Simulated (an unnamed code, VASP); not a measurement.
Tl in VASP and in the unnamed code

```
Tl
1.0
     3.72850    0.00000    0.00000
    -1.86425    3.22898    0.00000
     0.00000    0.00000    5.85915
Tl
2
Direct
  0.33333 0.66667 0.25000
  0.66667 0.33333 0.75000
```

Alike in both runs: task single point; functional PBE; k mesh 17 × 17 × 9; occupations fermi-dirac, width 0.1 eV; no spin polarisation.

```csv
,VASP,unnamed code
version,VASP 6.6.1,unnamed code
potentials or method,"VASP PAW PBE potentials, release 64 (Tl_d)","plane waves (420 eV) with PAW, scalar-relativistic"
plane-wave cutoff (eV),520,420
valence electrons in the cell,26,26
```

The unnamed code gave:

| Quantity | Value |
| --- | --- |
| pressure (GPa) | -2.2 |
| traceless stress, the component that is largest in VASP (GPa) | -0.10 |

Task: Which values does VASP return?

Result: Pressure (GPa): -2.3; traceless stress, the component that is largest in VASP (GPa): -0.10.

The functional is the same, so the differences come from potentials, cutoffs and numerics.

Neither program's run includes spin-orbit coupling.
